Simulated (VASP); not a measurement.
Write the native input for VASP 6.6.1 that does the following.

* Task: relaxation of cell and atoms
* Functional: PBEsol
* Potentials or basis: VASP PAW PBE potentials, release 64 (O, C)
* Cutoff: 600 eV
* k mesh: 8 × 8 × 4
* Occupations: fermi-dirac, width 0.05 eV
* Spin: no spin polarisation
* Target pressure: 5 GPa
* Dipole correction: no
* Further INCAR settings: ALGO = Normal; EDIFF = 1e-07; IBRION = 2; EDIFFG = -0.01; NSW = 60; ISIF = 3

The structure of CO2 lies in POSCAR:

```
CO2
1.0
    2.6359112300     -2.3873781200      0.0000000000
    2.6359112300      2.3873781200      0.0000000000
    0.0000000000      0.0000000000      6.5871749100
O C
4 2
Direct
    0.3065085700      0.6934914300      0.6081566100
    0.6934914300      0.3065085700      0.3918433900
    0.1934914300      0.8065085700      0.1081566100
    0.8065085700      0.1934914300      0.8918433900
    0.5000000000      0.5000000000      0.5000000000
    0.0000000000      0.0000000000      0.0000000000
```

One way to write it, as run:

INCAR

```
PREC = Accurate
ENCUT = 600
EDIFF = 1E-7
ISMEAR = -1
SIGMA = 0.05
LREAL = False
LASPH = True
NELM = 100
ALGO = Normal
ISIF = 3
LWAVE = False
LCHARG = False
GGA = PS
IBRION = 2
NSW = 60
EDIFFG = -0.01
PSTRESS = 50.0
```

KPOINTS

```
Automatic mesh
0
Gamma
  8 8 4
```

Potentials or basis: VASP PAW PBE potentials, release 64 (O, C).

Run with:

```bash
$ cat potpaw_PBE.64/O/POTCAR potpaw_PBE.64/C/POTCAR > POTCAR
$ mpirun -np 1 vasp_std > vasp.out
```

It gave:

```yaml
Relaxed_volume: 11.10 Å³/atom
Relaxed_cell: a = 3.306 Å, b = 3.306 Å, c = 6.121 Å, α = 90.00°, β = 90.00°, γ = 84.71°
Space_group_after_relaxing_to_0.1_Å: Cmce (No. 64)
Energy_change_on_relaxing_the_run_minimises_the_enthalpy: +37.4 meV/atom
Ionic_steps: 27
Pressure_after_relaxing: 5.0 GPa
Largest_force_after_relaxing: 0.003 eV/Å
Band_gap_on_the_k_mesh: 6.23 eV (least direct gap 7.13 eV)
```

Caveat: the cell is relaxed towards a set pressure, so the run minimises the enthalpy, not the energy; the volume moved by over 15 % at a fixed basis, so the end points are rough; this functional lacks dispersion, which holds the molecules together, so the pressure and a relaxed volume are unreliable; the PAW data sets were made with another functional, which shifts forces and pressure a little.

Run time: 41 min on 1 thread of Intel Xeon 8259CL, on a shared host, peak memory 0.27 GiB.
